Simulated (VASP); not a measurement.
# Si (a cell with a defect) in VASP: a series of runs, part 2 of 2

VASP 6.6.1.

## Step 3: Single point, PBE

INCAR

```
PREC = Accurate
ENCUT = 400
EDIFF = 1E-6
ISMEAR = 0
SIGMA = 0.05
LREAL = False
LASPH = True
NELM = 120
ALGO = Normal
ISIF = 2
LWAVE = False
LCHARG = False
GGA = PE
NBANDS = 48
GGA_COMPAT = False
```

KPOINTS

```
regular mesh
0
Gamma
  2 2 2
```

POSCAR

```
Si
1.0
    0.0000000000      5.4300000000      5.4300000000
    5.4300000000      0.0000000000      5.4300000000
    5.4300000000      5.4300000000      0.0000000000
Si
17
Direct
    0.0361325967     -0.0070740331     -0.0145475138
    0.1270133517      0.1342571823      0.1263192449
   -0.0076495396      0.0109948435      0.4983084715
    0.1270478821      0.1342521179      0.6123502762
   -0.0081300184      0.5061443831      0.0031861878
    0.1264267035      0.6198764273      0.1268244936
   -0.0081279926      0.5061493554      0.4987609576
    0.1035040516      0.6373353591      0.6295642726
    0.5057597606      0.0133621547      0.0042118785
    0.6649865562      0.1167331492      0.1091348066
    0.5057803867      0.0133142726      0.4767269797
    0.6204127072      0.1425567219      0.6185261510
    0.5053660221      0.4843750460      0.0051231123
    0.6200350829      0.6271070902      0.1340153775
    0.4771986188      0.5132967772      0.5047446593
    0.6200363720      0.6270914365      0.6188468692
    0.4269989871      0.8624691529      0.8552584715
```

Potentials or basis: VASP PAW PBE potentials, release 64 (Si).

Run with:

```
$ cat potpaw_PBE.64/Si/POTCAR > POTCAR
$ mpirun -np 1 vasp_std > vasp.out
```

OUTCAR:

```text
PREC = Accurate
   ENCUT = 400
   EDIFF = 1E-6
   ISMEAR = 0
   LREAL = False
   LASPH = True
   NELM = 120
   ISIF = 2
   GGA = PE

 ion  position               nearest neighbor table
   1  0.036  0.993  0.985-  10 2.33   2 2.35   4 2.35   6 2.35  17 2.45
   2  0.127  0.134  0.126-   5 2.33   3 2.33   1 2.35   9 2.38  17 2.96
   3  0.992  0.011  0.498-  12 2.33   2 2.33   4 2.33   8 2.34
[... 617 lines left out ...]
  -------------------------------------------------------------------------------------
  Total       10.0360929     10.0369887      9.9727645      0.4865597     -0.5024692      0.5054284
  in kB       50.2164224     50.2209048     49.8995536      2.4345420     -2.5141463      2.5289530
  external PRESSURE =      50.1122936 kB  Pullay stress =       0.0000000 kB

 VOLUME and BASIS-vectors are now :
 -----------------------------------------------------------------------------
  energy-cutoff  :      400.00
  volume of cell :      320.21
      direct lattice vectors                 reciprocal lattice vectors
     0.000000000  5.430000000  5.430000000    -0.092081031  0.092081031  0.092081031
     5.430000000  0.000000000  5.430000000     0.092081031 -0.092081031  0.092081031
     5.430000000  5.430000000  0.000000000     0.092081031  0.092081031 -0.092081031

 POSITION                                       TOTAL-FORCE (eV/Angst)
 -----------------------------------------------------------------------------------
     10.74260      5.54721      5.58779         0.090351     -0.091521     -0.094644
      1.41493      1.37560      1.41870        -0.034550     -0.005477     -0.002685
      2.76552      8.09428      5.44817        -0.018702      0.019424      0.024750
      4.05405      4.01493      1.41886         0.006711      0.034669     -0.003681
      2.76566      5.40315      8.13422        -0.018520      0.028265      0.024909
      4.05459      1.37515      4.05243         0.002383     -0.001614      0.042422
[... 9 lines left out ...]
      6.76544      6.72714      6.77190        -0.029737      0.025088      0.021778
      9.32726      6.96266      7.00181         0.174175     -0.171077     -0.158888
 -----------------------------------------------------------------------------------
    total drift:                               -0.000068      0.000068     -0.000130

  FREE ENERGIE OF THE ION-ELECTRON SYSTEM (eV)
  ---------------------------------------------------
  free  energy   TOTEN  =       -87.8689985370 eV

  energy  without entropy=      -87.8592305191  energy(sigma->0) =      -87.86411453
```

OSZICAR:

```text
N       E                     dE             d eps       ncg     rms          rms(c)
DAV:   1     0.140828259805E+03    0.14083E+03   -0.22403E+04   768   0.949E+02
DAV:   2    -0.762911756788E+02   -0.21712E+03   -0.20572E+03   928   0.159E+02
DAV:   3    -0.891932311653E+02   -0.12902E+02   -0.12567E+02  1000   0.347E+01
DAV:   4    -0.894668811781E+02   -0.27365E+00   -0.27237E+00   952   0.620E+00
DAV:   5    -0.894735732471E+02   -0.66921E-02   -0.66865E-02   960   0.905E-01    0.145E+01
DAV:   6    -0.883219436768E+02    0.11516E+01   -0.88714E-01   888   0.282E+00    0.884E+00
DAV:   7    -0.878595778018E+02    0.46237E+00   -0.12081E+00   904   0.323E+00    0.856E-01
DAV:   8    -0.878665553504E+02   -0.69775E-02   -0.62849E-02   888   0.896E-01    0.441E-01
DAV:   9    -0.878679604096E+02   -0.14051E-02   -0.62459E-03   912   0.266E-01    0.201E-01
DAV:  10    -0.878687494788E+02   -0.78907E-03   -0.89099E-04   880   0.106E-01    0.905E-02
DAV:  11    -0.878689831096E+02   -0.23363E-03   -0.26713E-04   920   0.611E-02    0.239E-02
DAV:  12    -0.878689957382E+02   -0.12629E-04   -0.16431E-05   936   0.151E-02    0.894E-03
DAV:  13    -0.878689984115E+02   -0.26733E-05   -0.47819E-06   912   0.786E-03    0.239E-03
DAV:  14    -0.878689985370E+02   -0.12550E-06   -0.14297E-07   568   0.151E-03
   1 F= -.87868999E+02 E0= -.87864115E+02  d E =-.976802E-02
```

stdout:

```text
POSCAR found type information on POSCAR Si
 POSCAR found :  1 types and      17 ions
 scaLAPACK will be used
 -----------------------------------------------------------------------------
|                                                                             |
|                                                                             |
|     You have a (more or less) 'large supercell' and for larger cells it     |
|     might be more efficient to use real-space projection operators.         |
|     Therefore, try LREAL= Auto in the INCAR file.                           |
|     Mind: For very accurate calculation, you might also keep the            |
|     reciprocal projection scheme (i.e. LREAL=.FALSE.).                      |
|                                                                             |
 -----------------------------------------------------------------------------

 LDA part: xc-table for (Slater+PW92), standard interpolation
 POSCAR, INCAR and KPOINTS ok, starting setup
 FFT: planning ... GRIDC
 FFT: planning ... GRID_SOFT
 FFT: planning ... GRID
 WAVECAR not read
 entering main loop
```

It took 2.1 min on 1 thread of Intel Xeon 8481C, shared host; peak memory 0.34 GiB.

Results:

| Item | Value |
| --- | --- |
| Free energy | -87.8690 eV |
| Pressure | 5.0 GPa |
| Largest force | 0.291 eV/Å |
| Band gap on the k mesh | zero (bands 34 and 35 overlap by 0.14 eV) |

Forces in eV/Å, atoms in the order of the input:
```
Si   0.090 -0.092 -0.095
Si  -0.035 -0.005 -0.003
Si  -0.019  0.019  0.025
Si   0.007  0.035 -0.004
Si  -0.019  0.028  0.025
Si   0.002 -0.002  0.042
Si  -0.029  0.019  0.025
Si  -0.042  0.042  0.047
Si  -0.106 -0.017 -0.028
Si   0.066 -0.063 -0.059
Si   0.013  0.102 -0.023
Si  -0.023  0.023  0.029
Si   0.019 -0.019  0.095
Si  -0.025  0.029  0.022
Si  -0.046  0.047  0.038
Si  -0.030  0.025  0.022
Si   0.174 -0.171 -0.159
```

Levels at points of the mesh, in eV from the Fermi level:
```
           k point  band 31  band 32  band 33  band 34  band 35  band 36  band 37  band 38
(0.00, 0.00, 0.00)    -0.85    -0.78    -0.78    -0.45    -0.12    -0.12     0.10     0.10
(0.50, 0.00, 0.00)    -1.54    -1.39    -1.39    -0.35     0.42     0.43     1.05     1.06
(0.00, 0.50, 0.00)    -1.46    -1.43    -1.22    -0.23     0.29     0.76     0.82     0.91
(0.00, 0.00, 0.50)    -1.45    -1.43    -1.21    -0.23     0.28     0.76     0.82     0.91
(0.50, 0.50, 0.50)    -1.45    -1.43    -1.21    -0.23     0.28     0.76     0.82     0.91
(0.50, 0.50, 0.00)    -1.99    -1.84    -0.92     0.01     0.56     1.10     1.20     1.24
(0.00, 0.50, 0.50)    -1.99    -1.84    -0.93     0.02     0.56     1.10     1.20     1.24
(0.50, 0.00, 0.50)    -1.99    -1.84    -0.93     0.02     0.56     1.10     1.20     1.24
```

Caveat: the k points lie up to 0.50 Å⁻¹ apart.
